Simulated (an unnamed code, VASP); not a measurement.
# One calculation of NiO, two programs

Contents of INCAR:

```
  PREC = Accurate
  ENCUT = 600
  EDIFF = 1E-6
  ISMEAR = 0
  SIGMA = 0.05
  LREAL = F
  LASPH = T
  NELM = 200
  ALGO = Normal
  ISIF = 2
  LWAVE = F
  LCHARG = T
  ISPIN = 2
  MAGMOM = 1.84 0.28
  LORBIT = 11
  LMAXMIX = 4
  LDAU = T
  LDAUTYPE = 2
  LDAUL = 2 -1
  LDAUU = 6.2 0
  LDAUJ = 0 0
  LDAUPRINT = 1
  LELF = T
  LVHAR = T
  NBANDS = 19
  GGA_COMPAT = F
```

Contents of KPOINTS:

```
regular mesh
0
Gamma
  10 10 10
```

File POSCAR:

```
NiO
1.0
    0.0000000000      2.0434116529      2.0434116529
    2.0434116529      0.0000000000      2.0434116529
    2.0434116529      2.0434116529      0.0000000000
Ni O
1 1
Direct
    0.0000000000      0.0000000000      0.0000000000
    0.5000000000      0.5000000000      0.5000000000
```

Input for the unnamed code:

```yaml
crystal:
  lattice:
    - [0.0, 2.0434116529, 2.0434116529]
    - [2.0434116529, 0.0, 2.0434116529]
    - [2.0434116529, 2.0434116529, 0.0]
  atoms:
    - { symbol: Ni, position: [0.0, 0.0, 0.0], spin: 1.84 }
    - { symbol: O, position: [0.5, 0.5, 0.5] }
basis:
  ecutwfc: 420
  ecutrho_ratio: 4
kpoints:
  mp_grid: { grid: [10, 10, 10] }
hamiltonian:
  xc: lda
  hubbard:
    sites:
      - { species: Ni, l: d, u_eff: 6.2, starting_ns: start.occupation_matrices }
    ns_hold: { iters: 6 }
scf:
  occupations: { method: gaussian, width: 0.05 }
  lower_state_search: "off"
output:
  forces: true
  stress: true
  eigenvalues: true
  populations: true
  hubbard: { sites: [{ species: Ni, l: d }] }
magnetization:
  spin_polarized: true
```

Alike in both runs: task single point; functional LDA; k mesh 10 × 10 × 10; occupations gaussian, width 0.05 eV; collinear spin; Hubbard terms Ni d U = 6.2 eV.

```csv
,VASP,unnamed code
version,VASP 6.6.1,unnamed code
potentials or method,"VASP PAW LDA potentials, release 64 (Ni, O)","scalar-relativistic, plane waves, PAW"
plane-wave cutoff (eV),600,420
valence electrons in the cell,16,24
```

The unnamed code gave:

* gap on the k mesh at the Fermi level (eV): 1.36
* least direct gap on the mesh (eV): 2.22
* pressure (GPa): 10.3
* net moment per atom (μB): 1.00
* size of the moment on the site where the two differ most (μB): 1.67

**Question.** What did VASP give for the same quantities?

**Answer.** gap on the k mesh at the Fermi level (eV): 1.63; least direct gap on the mesh (eV): 2.47; pressure (GPa): -4.7; net moment per atom (μB): 1.00; size of the moment on the site where the two differ most (μB): 1.78.

LDA's correlation is that of Perdew and Zunger in VASP and of Perdew and Wang (1992) in the unnamed code. Site moments also hang on the region over which each program counts them. The programs project onto different local orbitals, so the same U acts differently, and such runs can settle in different states. VASP's potentials hold 16 valence electrons a cell and the unnamed code's 24, so a difference there can come from the potentials and not from the codes.

Run times:

- unnamed code: 1.5 s of wall time on 4 threads of an Arm Neoverse V1, started by `dft run input.yaml --threads 4 --pin off --max-ram 8192MiB --backend cpu --events-out ev --progress --plain --runs-dir out`.

Each time is that of a single run on a host shared with other jobs, which can slow it. A run may also have computed things that aren't shown. The unnamed code was a development build. These times show the scale of the cost.
